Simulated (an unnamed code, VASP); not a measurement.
# Two plane-wave programs on Au

INCAR

```
ALGO = Normal
EDIFF = 1E-7
EDIFFG = -0.01
ENCUT = 600
GGA = PE
IBRION = 2
ISIF = 3
ISMEAR = -1
LASPH = True
LCHARG = False
LREAL = False
LWAVE = False
NELM = 60
NSW = 80
PREC = Accurate
SIGMA = 0.1
```

KPOINTS

```
k-points
0
Gamma
  10 10 10
```

File POSCAR:

```
Au
1.0
    0.0000000000      2.8394269867      2.8394269867
    2.8394269867      0.0000000000      2.8394269867
    2.8394269867      2.8394269867      0.0000000000
Au
2
Direct
    0.1250000000      0.1250000000      0.1250000000
    0.8750000000      0.8750000000      0.8750000000
```

Input for the unnamed code:

```yaml
crystal:
  lattice:
    - [0.0, 2.8394269867, 2.8394269867]
    - [2.8394269867, 0.0, 2.8394269867]
    - [2.8394269867, 2.8394269867, 0.0]
  atoms:
    - { symbol: Au, position: [0.125, 0.125, 0.125] }
    - { symbol: Au, position: [0.875, 0.875, 0.875] }
hamiltonian:
  xc: pbe
  pseudopotentials:
    kind: paw
    paw:
      Au: "pseudopotentials/Au.paw"
basis:
  ecutwfc: 420
  fft_grid_basis: typed
kpoints:
  mp_grid: { grid: [10, 10, 10], shift: [0, 0, 0] }
magnetization:
  spin_polarized: false
scf:
  occupations: { method: fermi_dirac, width: 0.1 }
relax:
  max_steps: 60
  f_tol: 0.01
  cell: {}
```

Alike in both runs: task relaxation of cell and atoms; functional PBE; k mesh 10 × 10 × 10; occupations fermi-dirac, width 0.1 eV; no spin polarisation.

|  | VASP | unnamed code |
| --- | --- | --- |
| version | VASP 6.6.1 | unnamed code |
| potentials or method | VASP PAW PBE potentials, release 64 (Au), cutoff 600 eV | plane waves (420 eV) with PAW, scalar-relativistic |
| valence electrons in the cell | 22 | 38 |

|  | VASP | unnamed code | unnamed code less VASP |
| --- | --- | --- | --- |
| relaxed volume (Å³/atom) | 29.14 | 29.22 | +0.073 |
| relaxed cell length with the largest relative difference (Å) | 4.352 | 4.356 | +0.0036 |

VASP's potentials hold 22 valence electrons a cell and the unnamed code's 38, so a difference there can come from the potentials and not from the codes.

Spin-orbit coupling is off throughout. Noted on VASP's run: the volume moved by over 15 %.

How long it took:

- unnamed code: 23 s of wall time on 1 thread of an Intel Xeon Platinum 8259CL (Skylake/Cascade Lake), started by `dft run input.yaml --threads 1 --pin off --max-ram 3584MiB --backend cpu --events-out ev --progress --plain --runs-dir out`.

Each run was timed once on a host shared with other jobs, which can slow it. The unnamed code's time covers its whole relaxation, of 8 steps. The unnamed code was a development build. These times show the scale of the cost.
